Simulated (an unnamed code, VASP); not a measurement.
# Al2O3 in VASP and in the unnamed code

The input INCAR:

```
SYSTEM = Al2O3
PREC = Accurate
ENCUT = 520
EDIFF = 1E-6
ISMEAR = -1
SIGMA = 0.05
LREAL = .FALSE.
LASPH = .TRUE.
NELM = 100
ALGO = Normal
ISIF = 2
LWAVE = .FALSE.
LCHARG = .TRUE.
GGA = PE
LELF = .TRUE.
LVHAR = .TRUE.
NBANDS = 35
```

The input KPOINTS:

```
Automatic mesh
0
G
  10 5 15
  0 0 0
```

POSCAR

```
Al2O3
1.0
    4.6137770000      0.0000000000      0.0000000000
    0.0000000000      9.5632790000      0.0000000000
    0.0000000000      0.0000000000      3.1198620000
Al O
4 6
Direct
    0.9829750000      0.8245730000      0.0000000000
    0.0170250000      0.1754270000      0.0000000000
    0.4829750000      0.6754270000      0.5000000000
    0.5170250000      0.3245730000      0.5000000000
    0.5000000000      0.5000000000      0.5000000000
    0.1236350000      0.7530500000      0.5000000000
    0.3763650000      0.2530500000      0.0000000000
    0.6236350000      0.7469500000      0.0000000000
    0.0000000000      0.0000000000      0.0000000000
    0.8763650000      0.2469500000      0.5000000000
```

Contents of input.yaml:

```yaml
crystal:
  lattice:
    - [4.613777, 0.0, 0.0]
    - [0.0, 9.563279, 0.0]
    - [0.0, 0.0, 3.119862]
  atoms:
    - { symbol: Al, position: [0.982975, 0.824573, 0.0] }
    - { symbol: Al, position: [0.017025, 0.175427, 0.0] }
    - { symbol: Al, position: [0.482975, 0.675427, 0.5] }
    - { symbol: Al, position: [0.517025, 0.324573, 0.5] }
    - { symbol: O, position: [0.5, 0.5, 0.5] }
    - { symbol: O, position: [0.123635, 0.75305, 0.5] }
    - { symbol: O, position: [0.376365, 0.25305, 0.0] }
    - { symbol: O, position: [0.623635, 0.74695, 0.0] }
    - { symbol: O, position: [0.0, 0.0, 0.0] }
    - { symbol: O, position: [0.876365, 0.24695, 0.5] }
hamiltonian:
  xc: pbe
  pseudopotentials: { kind: paw }
kpoints:
  mp_grid: { grid: [10, 5, 15] }
scf:
  occupations: { method: fermi_dirac, width: 0.05 }
output:
  forces: true
  stress: true
  eigenvalues: true
  write_density: true
  write_potential: true
  elf: true
  volumetric_format: npy
```

Alike in both runs: task single point; functional PBE; k mesh 10 × 5 × 15; occupations fermi-dirac, width 0.05 eV; no spin polarisation.

|  | VASP | unnamed code |
| --- | --- | --- |
| version | VASP 6.6.1 | unnamed code |
| potentials or method | VASP PAW PBE potentials, release 64 (Al, O) | unnamed-code PAW |
| plane-wave cutoff (eV) | 520 | 420 |
| valence electrons in the cell | 48 | 48 |

The unnamed code gave:

```
gap on the k mesh at the Fermi level (eV)                     : 3.52
least direct gap on the mesh (eV)                             : 3.52
pressure (GPa)                                                : 0.0
traceless stress, the component that is largest in VASP (GPa) : -2.94
rms of the force components (eV/Å)                            : 0.072
```

Problem. Which values does VASP return?

Solution. gap on the k mesh at the Fermi level (eV): 3.51; least direct gap on the mesh (eV): 3.51; pressure (GPa): -0.1; traceless stress, the component that is largest in VASP (GPa): -3.08; rms of the force components (eV/Å): 0.075.

Atom by atom the forces differ by 0.010 eV/Å (rms over components). The functional is the same, so the differences come from potentials, cutoffs and numerics.

Noted on the unnamed code's run: odd divisions of the mesh miss points on the zone boundary, where band edges often lie, so the gap on the mesh can be too wide.

Cost of the runs:

|  | VASP | unnamed code |
| --- | --- | --- |
| wall time | not given | 14 s |
| run on | 1 core | 4 threads |
| processor | AMD EPYC 9R45 (Zen 5) | Arm Neoverse V1 |
| launch command | `mpirun -np 1 vasp_std > vasp.out` | `dft run input.yaml --threads 4 --pin off --max-ram 11264MiB --backend cpu --events-out ev --progress --plain --runs-dir out` |

Each run was timed once on a shared host, so it is rough. A time includes anything else that the run computed. The unnamed code was a development build.
